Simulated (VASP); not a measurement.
# CdS in VASP: a series of runs, part 2 of 2

VASP 6.6.1.

## (3) Single point, r2SCAN (epitaxial xy strain -0.5%)

File POSCAR:

```
CdS
1.0
    0.0000000000      2.9254005319      2.9589686818
    2.9254005319      0.0000000000      2.9589686818
    2.9254005319      2.9254005319      0.0000000000
Cd S
1 1
Direct
    0.0000000000      0.0000000000      0.0000000000
    0.2500000000      0.2500000000      0.2500000000
```

File INCAR.step1:

```
PREC     = Accurate       # precision mode
ENCUT    = 700            # plane-wave cutoff, eV
ISMEAR   = 0              # smearing method
SIGMA    = 0.01           # smearing width, eV
LREAL    = F              # projectors in reciprocal space
LASPH    = T              # aspherical terms in the spheres
NELM     = 120            # most SCF steps
NBANDS   = 20             # bands
GGA      = PE             # functional
ALGO     = Normal         # electronic algorithm
EDIFF    = 1E-5           # SCF threshold, eV
LWAVE    = T              # write WAVECAR
LCHARG   = F              # write CHGCAR
GGA_COMPAT= F
```

File INCAR.step2:

```
PREC     = Accurate       # precision mode
ENCUT    = 700            # plane-wave cutoff, eV
EDIFF    = 1E-6           # SCF threshold, eV
ISMEAR   = 0              # smearing method
SIGMA    = 0.01           # smearing width, eV
LREAL    = F              # projectors in reciprocal space
LASPH    = T              # aspherical terms in the spheres
NELM     = 120            # most SCF steps
ALGO     = Normal         # electronic algorithm
ISIF     = 2              # what is computed and relaxed
LWAVE    = F              # write WAVECAR
LCHARG   = F              # write CHGCAR
METAGGA  = R2SCAN         # meta-GGA
LMIXTAU  = T            
NBANDS   = 20             # bands
ISTART   = 1            
GGA_COMPAT= F
```

File KPOINTS:

```
regular mesh
0
Gamma
  8 8 8
```

Potentials or basis: VASP PAW PBE potentials, release 64 (Cd_sv_GW, S).

Command:

```bash
cat potpaw_PBE.64/Cd_sv_GW/POTCAR potpaw_PBE.64/S/POTCAR > POTCAR
cp INCAR.step1 INCAR
mpirun -np 1 vasp_std > vasp.out
cp INCAR.step2 INCAR
mpirun -np 1 vasp_std > vasp.out
```

OUTCAR:

```text
PREC = Accurate
   ENCUT = 700
   EDIFF = 1E-6
   ISMEAR = 0
   LREAL = F
   LASPH = T
   NELM = 120
   ISIF = 2
   METAGGA = R2SCAN
   ISTART = 1

 ion  position               nearest neighbor table
   1  0.000  0.000  0.000-   2 2.54   2 2.54   2 2.54   2 2.54
   2  0.250  0.250  0.250-   1 2.54   1 2.54   1 2.54   1 2.54

  LATTYP: Found a body centered tetragonal cell.
 ALAT       =     4.1371411076
 C/A-ratio  =     1.4304412660

  Lattice vectors:

 A1 = (  -2.9254005319,   0.0000000000,   2.9589686818)
 A2 = (   2.9254005319,   0.0000000000,   2.9589686818)
 A3 = (   0.0000000000,   2.9254005319,  -2.9589686818)

Analysis of symmetry for initial positions (statically):
=====================================================================
 Subroutine PRICEL returns:
 Original cell was already a primitive cell.

 Routine SETGRP: Setting up the symmetry group for a
 body centered tetragonal supercell.

 Subroutine GETGRP returns: Found  8 space group operations
 (whereof  8 operations were pure point group operations)
 out of a pool of 16 trial point group operations.

The static configuration has the point symmetry D_2d.

Analysis of symmetry for dynamics (positions and initial velocities):
=====================================================================
 Subroutine PRICEL returns:
 Original cell was already a primitive cell.

 Routine SETGRP: Setting up the symmetry group for a
 body centered tetragonal supercell.

 Subroutine GETGRP returns: Found  8 space group operations
 (whereof  8 operations were pure point group operations)
 out of a pool of 16 trial point group operations.

The dynamic configuration has the point symmetry D_2d.

 Subroutine INISYM returns: Found  8 space group operations
 (whereof  8 operations are pure point group operations),
 and found     1 'primitive' translations

----------------------------------------------------------------------------------------

                                     Primitive cell

  volume of cell :      50.6455

  direct lattice vectors                    reciprocal lattice vectors
     0.000000000  2.925400532  2.958968682    -0.170916767  0.170916767  0.168977794
     2.925400532  0.000000000  2.958968682     0.170916767 -0.170916767  0.168977794
     2.925400532  2.925400532  0.000000000     0.170916767  0.170916767 -0.168977794

  length of vectors
     4.160945077  4.160945077  4.137141108     0.294921307  0.294921307  0.294921307

  position of ions in fractional coordinates (direct lattice)
     0.000000000  0.000000000  0.000000000
     0.250000000  0.250000000  0.250000000

  ion indices of the primitive-cell ions
   primitive index   ion index
                 1           1
                 2           2

----------------------------------------------------------------------------------------

 KPOINTS: regular mesh

Automatic generation of k-mesh.
 Grid dimensions read from file:
 generate k-points for:    8    8    8

 Generating k-lattice:

  Cartesian coordinates                     Fractional coordinates (reciprocal lattice)
    -0.021364596  0.021364596  0.021122224     0.125000000  0.000000000  0.000000000
     0.021364596 -0.021364596  0.021122224     0.000000000  0.125000000  0.000000000
     0.021364596  0.021364596 -0.021122224     0.000000000  0.000000000  0.125000000

  Length of vectors
     0.036865163  0.036865163  0.036865163

  Shift w.r.t. Gamma in fractional coordinates (k-lattice)
     0.000000000  0.000000000  0.000000000

 Subroutine IBZKPT returns following result:
 ===========================================

 Found     59 irreducible k-points:

 Following reciprocal coordinates:
            Coordinates               Weight
  0.000000  0.000000  0.000000      1.000000
  0.125000  0.000000  0.000000      8.000000
  0.250000  0.000000  0.000000      8.000000
  0.375000  0.000000  0.000000      8.000000
  0.500000  0.000000  0.000000      4.000000
  0.125000  0.125000  0.000000      2.000000
[... 16 lines left out ...]
  0.250000  0.000000  0.125000     16.000000
  0.375000  0.000000  0.125000     16.000000
 [... further k-points ...]
   k-points           NKPTS =     59   k-points in BZ     NKDIM =     59   number of bands    NBANDS=     20
   number of dos      NEDOS =    301   number of ions     NIONS =      2
   total plane-waves  NPLWV =  46656
   dimension x,y,z NGX =    36 NGY =   36 NGZ =   36
   dimension x,y,z NGXF=    72 NGYF=   72 NGZF=   72
   ions per type =               1   1
   NGX,Y,Z   is equivalent  to a cutoff of  14.38, 14.38, 14.47 a.u.
   NGXF,Y,Z  is equivalent  to a cutoff of  28.77, 28.77, 28.93 a.u.
 SYSTEM =  unknown system
   PREC   = accura    normal or accurate (medium, high low for compatibility)
   ISTART =      1    job   : 0-new  1-cont  2-samecut
   ICHARG =      0    charge: 1-file 2-atom 10-const
   ISPIN  =      1    spin polarized calculation?
   LNONCOLLINEAR =      F non collinear calculations
   LSORBIT =      F    spin-orbit coupling
   LASPH  =      T    aspherical Exc in radial PAW
   ENCUT  =  700.0 eV  51.45 Ry    7.17 a.u.   8.98  8.98  8.92*2*pi/ulx,y,z
   NELM   =    120;   NELMIN=  2; NELMDL=  0     # of ELM steps
   EDIFF  = 0.1E-05   stopping-criterion for ELM
   LREAL  =      F    real-space projection
   EDIFFG = 0.1E-04   stopping-criterion for IOM
   NSW    =      0    number of steps for IOM
   IBRION =     -1    ionic relax: 0-MD 1-quasi-New 2-CG
   NFREE  =      0    steps in history (QN), initial steepest desc. (CG)
   ISIF   =      2    stress and relaxation
   ISYM   =      2    0-nonsym 1-usesym 2-fastsym
   POTIM  = 0.5000    time-step for ionic-motion
   TEBEG  =    0.0;   TEEND  =   0.0 temperature during run
   PSTRESS=    0.0 pullay stress
   NELECT =      26.0000    total number of electrons
   NUPDOWN=      -1.0000    fix difference up-down
   EMIN   =  10.00;   EMAX   =-10.00  energy-range for DOS
   EFERMI =   0.00;   METHOD = LEGACY
   ISMEAR =     0;   SIGMA  =   0.01  broadening in eV -4-tet -1-fermi 0-gaus
   EFERMI_NEDOS =   21; number of points for ismear=-14 and -15
   IALGO  =     38    algorithm
   IMIX   =      4    mixing-type and parameters
     AMIX     =   0.40;   BMIX     =  1.00
     AMIX_MAG =   1.60;   BMIX_MAG =  1.00
  volume/ion in A,a.u.               =      25.32       170.89
  Fermi-wavevector in a.u.,A,eV,Ry     =   1.310848  2.477143 23.379189  1.718322
  Thomas-Fermi vector in A             =   2.441350
   LORBIT       =      0    0 simple, 1 ext, 2 COOP (PROOUT), +10 PAW based schemes
   METAGGA = R2SCAN    functional components
   LHFCALC =     F    Hartree Fock is set to
   AEXX    =    0.0000 exact exchange contribution
   IVDW    =     0    specifies the selected vdW correction
   LEPSILON=     F    determine dielectric tensor
   LRPA    =     F    only Hartree local field effects (RPA)
 non-spin polarized calculation
 Gauss-broadening in eV      SIGMA  =   0.01
  energy-cutoff  :      700.00
  volume of cell :       50.65
 maximum number of plane-waves:      2164
   NGX = 17   NGY = 17   NGZ = 17

 number of electron      26.0000001 magnetization

 Free energy of the ion-electron system (eV)
  ---------------------------------------------------
  ext. energy  EPLUGINS =         0.00000000
  ---------------------------------------------------
  free energy    TOTEN  =       -29.74929670 eV

  energy without entropy =      -29.74929670  energy(sigma->0) =      -29.74929670

 E-fermi :   2.5002     XC(G=0):  -9.7501

 val. band max:        2.3875728311   @ k =   0.0000   0.0000   0.0000
 cond. band min:       3.9254286462   @ k =   0.0000   0.0000   0.0000
 fundamental gap:      1.5378558152
 Fermi energy:         2.5002075833

 k-point     1 :       0.0000    0.0000    0.0000
  band No.  band energies     occupation
      1    -101.7012      2.00000
      2     -61.8608      2.00000
      3     -61.8608      2.00000
      4     -61.8578      2.00000
      5     -10.3556      2.00000
      6      -5.5505      2.00000
[... 12 lines left out ...]
     19      14.3037      0.00000
     20      14.4524      0.00000
[... 507 lines left out ...]
 k-point    24 :       0.3750    0.0000    0.1250
  band No.  band energies     occupation
      1    -101.7012      2.00000
      2     -61.8612      2.00000
      3     -61.8609      2.00000
      4     -61.8580      2.00000
      5     -10.0143      2.00000
      6      -5.4325      2.00000
[... 12 lines left out ...]
     19      14.8362      0.00000
     20      14.9782      0.00000

 [... further k-points ...]

------------------------ aborting loop because EDIFF is reached ----------------------------------------

  FORCE on cell =-STRESS in cart. coord.  units (eV):
  Direction    XX          YY          ZZ          XY          YZ          ZX
  --------------------------------------------------------------------------------------
  -------------------------------------------------------------------------------------
  Total        0.0497663      0.0497663     -0.0186921      0.0000000      0.0000000     -0.0000000
  in kB        1.5743641      1.5743641     -0.5913254      0.0000000      0.0000000     -0.0000000
  external PRESSURE =       0.8524676 kB  Pullay stress =       0.0000000 kB

 VOLUME and BASIS-vectors are now :
 -----------------------------------------------------------------------------
  energy-cutoff  :      700.00
  volume of cell :       50.65
      direct lattice vectors                 reciprocal lattice vectors
     0.000000000  2.925400532  2.958968682    -0.170916767  0.170916767  0.168977794
     2.925400532  0.000000000  2.958968682     0.170916767 -0.170916767  0.168977794
     2.925400532  2.925400532  0.000000000     0.170916767  0.170916767 -0.168977794

 POSITION                                       TOTAL-FORCE (eV/Angst)
 -----------------------------------------------------------------------------------
      0.00000      0.00000      0.00000         0.000000      0.000000      0.000000
      1.46270      1.46270      1.47948        -0.000000     -0.000000     -0.000000
 -----------------------------------------------------------------------------------
    total drift:                                0.000000      0.000000     -0.000000

  FREE ENERGIE OF THE ION-ELECTRON SYSTEM (eV)
  ---------------------------------------------------
  free  energy   TOTEN  =       -29.7492966986 eV

  energy  without entropy=      -29.7492966986  energy(sigma->0) =      -29.74929670
```

Run time: 2 min. Hardware: 1 thread of Intel Xeon 6975P-C (Granite Rapids), shared host; peak memory 0.29 GiB.

What came out:

| Quantity | Value |
| --- | --- |
| Free energy | -29.7493 eV |
| Pressure | 0.1 GPa |
| Band gap on the k mesh | 1.54 eV |

Levels at points of the mesh, in eV from the valence-band top:
```tsv
k point	band 11	band 12	band 13	band 14	band 15	band 16
(0.00, 0.00, 0.00)	-0.04	0.00	0.00	1.54	7.08	7.08
(0.50, 0.00, 0.00)	-4.33	-0.77	-0.72	3.44	7.44	7.53
(0.50, 0.50, 0.00)	-3.93	-1.82	-1.82	3.91	4.80	9.57
(0.50, 0.00, 0.50)	-3.86	-1.88	-1.86	3.86	4.70	9.70
```

Caveat: the cell differs from its parent crystal (epitaxial xy strain -0.5%); the structure was generated, so it needn't be the stable form of CdS; the PAW data sets were made with another functional, which shifts forces and pressure a little.

## (4) Single point, HSE06 (strain +3.9%)

File POSCAR:

```
CdS
1.0
    0.0000000000      3.0538442205      3.0538442205
    3.0538442205      0.0000000000      3.0538442205
    3.0538442205      3.0538442205      0.0000000000
Cd S
1 1
Direct
    0.0000000000      0.0000000000      0.0000000000
    0.2500000000      0.2500000000      0.2500000000
```

File INCAR.step1:

```
PREC     = Accurate       # precision mode
ENCUT    = 520            # plane-wave cutoff, eV
EDIFF    = 1E-5           # SCF threshold, eV
ISMEAR   = 0              # smearing method
SIGMA    = 0.01           # smearing width, eV
LREAL    = F              # projectors in reciprocal space
LASPH    = T              # aspherical terms in the spheres
NELM     = 80             # most SCF steps
ALGO     = Normal         # electronic algorithm
ISIF     = 2              # what is computed and relaxed
LWAVE    = T              # write WAVECAR
LCHARG   = F              # write CHGCAR
NBANDS   = 16             # bands
GGA      = PE             # functional
```

File INCAR.step2:

```
PREC     = Accurate       # precision mode
ENCUT    = 520            # plane-wave cutoff, eV
EDIFF    = 1E-7           # SCF threshold, eV
ISMEAR   = 0              # smearing method
SIGMA    = 0.01           # smearing width, eV
LREAL    = F              # projectors in reciprocal space
LASPH    = T              # aspherical terms in the spheres
NELM     = 80             # most SCF steps
ALGO     = Normal         # electronic algorithm
ISIF     = 2              # what is computed and relaxed
LWAVE    = F              # write WAVECAR
LCHARG   = F              # write CHGCAR
GGA      = PE             # functional
LHFCALC  = T              # exact exchange
HFSCREEN = 0.2079         # screening, 1/A
PRECFOCK = Normal       
NBANDS   = 16             # bands
ISTART   = 1
```

File KPOINTS:

```
regular mesh
0
Gamma
  6 6 6
```

Potentials or basis: VASP PAW PBE potentials, release 64 (Cd, S).

Command:

```bash
cat potpaw_PBE.64/Cd/POTCAR potpaw_PBE.64/S/POTCAR > POTCAR
cp INCAR.step1 INCAR
mpirun -np 1 vasp_std > vasp.out
cp INCAR.step2 INCAR
mpirun -np 1 vasp_std > vasp.out
```

Run time: 1.6 h. Hardware: 1 thread of Oxide Virtual Turin-like, shared host; peak memory 0.28 GiB.

It converged, with:

| Property | Result |
| --- | --- |
| Free energy | -7.5242 eV |
| Pressure | -5.0 GPa |
| Band gap on the k mesh | 1.80 eV |

Levels at points of the mesh, in eV from the valence-band top:
```csv
k point,band 6,band 7,band 8,band 9,band 10,band 11,band 12,band 13
"(0.00, 0.00, 0.00)",-8.21,0.00,0.00,0.00,1.80,7.65,7.65,7.65
"(0.50, 0.00, 0.00)",-7.91,-3.88,-0.62,-0.62,3.83,8.07,8.07,8.19
"(0.50, 0.50, 0.00)",-7.83,-3.60,-1.56,-1.56,4.62,5.21,9.89,11.37
```

Caveat: the cell differs from its parent crystal (strain +3.9%); the cell stands under tension; the structure was generated, so it needn't be the stable form of CdS; the PAW data sets were made with another functional, which shifts forces and pressure a little.

## (5) The runs side by side

```tsv
level	potentials or basis	cell	k mesh	cutoff (eV)	grid for exact exchange (PRECFOCK)	share of exact exchange	screening parameter	gap on the mesh (eV)	pressure (GPa)
r2SCAN	VASP PAW PBE potentials, release 64 (Cd_sv_GW, S)	a = 4.157, b = 4.157, c = 4.089 Å, angles 60.5, 60.5, 61.1°, 2 atoms, atomic positions A	8 × 8 × 8	700	-	-	-	1.47	-0.1
r2SCAN	VASP PAW PBE potentials, release 64 (Cd_sv_GW, S)	a = 4.161, b = 4.161, c = 4.137 Å, angles 60.2, 60.2, 59.6°, 2 atoms, atomic positions B	8 × 8 × 8	700	-	-	-	1.54	0.1
HSE06	VASP PAW PBE potentials, release 64 (Cd, S)	a = 4.319 Å, angles 60.0°, 2 atoms, atomic positions B	6 × 6 × 6	520	Normal	0.25	0.2079 1/Å	1.80	-5.0
```

Alike in all rows: task single point; no spin polarisation; smearing gaussian 0.01 eV.

Caveats: the structure was generated, so it needn't be the stable form of CdS; the PAW data sets were made with another functional, which shifts forces and pressure a little; the cell stands under tension (at least some runs).

Total energies depend on the potentials used, so only differences within one code and one set of settings carry meaning.
